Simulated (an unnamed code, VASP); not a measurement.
**Two plane-wave programs on Al3Cu**

The input INCAR:

```
PREC = Accurate ; ENCUT = 520
EDIFF = 1E-7 ; ISMEAR = 0
SIGMA = 0.15 ; LREAL = False
LASPH = True ; NELM = 100
ALGO = Fast ; ISIF = 2
LWAVE = False ; LCHARG = False
GGA = CA ; NBANDS = 18
```

File KPOINTS:

```
regular mesh
0
Gamma
  12 12 12
```

The input POSCAR:

```
Al3Cu
1.0
    3.7667817243      0.0000000000      0.0000000000
    0.0000000000      3.7667817243      0.0000000000
    0.0000000000      0.0000000000      4.2526965667
Al Cu
3 1
Direct
    0.0000000000      0.5000000000      0.5000000000
    0.5000000000      0.0000000000      0.5000000000
    0.5000000000      0.5000000000      0.0000000000
    0.0000000000      0.0000000000      0.0000000000
```

Input for the unnamed code:

```yaml
crystal:
  lattice:
    - [3.7667817243, 0.0, 0.0]
    - [0.0, 3.7667817243, 0.0]
    - [0.0, 0.0, 4.2526965667]
  atoms:
    - { symbol: Al, position: [0.0, 0.5, 0.5] }
    - { symbol: Al, position: [0.5, 0.0, 0.5] }
    - { symbol: Al, position: [0.5, 0.5, 0.0] }
    - { symbol: Cu, position: [0.0, 0.0, 0.0] }
basis:
  ecutwfc: 520.0
kpoints:
  mp_grid: { grid: [12, 12, 12] }
hamiltonian:
  xc: lda
  pseudopotentials: { kind: paw, paw: { folder: soft_1 } }
scf:
  occupations: { method: gaussian, width: 0.15 }
output:
  forces: true
  stress: true
  eigenvalues: true
```

Alike in both runs: task single point; functional LDA; k mesh 12 × 12 × 12; occupations gaussian, width 0.15 eV; no spin polarisation.

|  | VASP | unnamed code |
| --- | --- | --- |
| version | VASP 6.6.1 | unnamed code |
| potentials or method | VASP PAW LDA potentials, release 64 (Al, Cu), cutoff 520 eV | scalar-relativistic, plane waves, PAW |
| valence electrons in the cell | 20 | 28 |

|  | VASP | unnamed code | unnamed code less VASP |
| --- | --- | --- | --- |
| gap on the k mesh at the Fermi level (eV) | none | none | - |
| pressure (GPa) | -3.5 | -3.8 | -0.30 |
| traceless stress, the component that is largest in VASP (GPa) | -6.33 | -6.30 | +0.029 |

LDA's correlation is that of Perdew and Zunger in VASP and of Perdew and Wang (1992) in the unnamed code. A gap of «none» marks a metal or a gap that the smearing closes. VASP's potentials hold 20 valence electrons a cell and the unnamed code's 28, so a difference there can come from the potentials and not from the codes.

Time and hardware:

|  | unnamed code | VASP |
| --- | --- | --- |
| wall time | 18 s | not given |
| run on | 2 threads | 1 core |
| processor | Arm Neoverse N1 | Intel Xeon Platinum 8259CL (Skylake/Cascade Lake) |
| launch command | `dft run input.yaml --threads 2 --pin off --max-ram 4096MiB --backend cpu --events-out ev --progress --plain --runs-dir out` | `mpirun -np 1 vasp_std > vasp.out` |

Each time is that of a single run on a host shared with other jobs, which can slow it. A time includes anything else that the run computed. The unnamed code was a development build.
